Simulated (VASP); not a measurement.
NbTe8Mo3: single point with PBE

The system is NbTe8Mo3.

```
Nb Te Mo
1.0
     3.55841    0.00000    0.00000
    -1.77920    3.08167    0.00000
     0.00000    0.00000   30.45545
Nb Te Mo
1 8 3
Direct
  0.00000 0.00000 0.00000
  0.66667 0.33333 0.18871
  0.66667 0.33333 0.43970
  0.66667 0.33333 0.69071
  0.66667 0.33333 0.93764
  0.33333 0.66667 0.06236
  0.33333 0.66667 0.30929
  0.33333 0.66667 0.56030
  0.33333 0.66667 0.81129
  0.00000 0.00000 0.24904
  0.00000 0.00000 0.50000
  0.00000 0.00000 0.75096
```

* Program: VASP 6.6.1
* Task: single point
* Functional: PBE
* Potentials or basis: VASP PAW PBE potentials, release 64 (Nb_sv, Te, Mo_sv)
* Cutoff: 520 eV
* k mesh: 6 × 6 × 1
* Occupations: gaussian, width 0.1 eV
* Spin: no spin polarisation
* Dipole correction: no
* Further INCAR settings: ALGO = Normal; EDIFF = 1e-06; NBANDS = 64

The pressure is 0.0 GPa. The largest force is 0.041 eV/Å and the band gap on the k mesh is zero (an odd number of electrons rules out a gap without spin polarisation).

Forces in eV/Å, atoms in the order of the input:
```
Nb   0.000  0.000  0.000
Te   0.000  0.000 -0.041
Te   0.000  0.000 -0.041
Te   0.000  0.000 -0.041
Te   0.000  0.000  0.001
Te   0.000  0.000 -0.001
Te   0.000  0.000  0.041
Te   0.000  0.000  0.041
Te   0.000  0.000  0.041
Mo   0.000  0.000 -0.001
Mo   0.000  0.000  0.000
Mo   0.000  0.000  0.001
```

Stress tensor (GPa, compression positive):
```
-0.12  0.00  0.00
 0.00 -0.12  0.00
 0.00  0.00  0.38
```

Levels at points of the mesh, in eV from the Fermi level:
```tsv
k point	band 50	band 51	band 52	band 53	band 54	band 55
(0.00, 0.00, 0.00)	-0.35	0.17	0.17	1.06	1.06	1.09
(0.50, 0.00, 0.00)	-0.86	-0.83	-0.45	0.43	0.43	0.43
```

Run time: 7.1 min on 1 thread of AMD EPYC 7R13 Processor (Zen 3), on a shared host, peak memory 0.48 GiB.

Caveat: spin-orbit coupling is left out, which moves the levels of the heavy elements; this functional lacks dispersion, which binds layers or chains, so the pressure and a relaxed spacing across them are unreliable; an odd number of electrons without spin polarisation forces a metal; a magnetic or distorted state may lie lower.
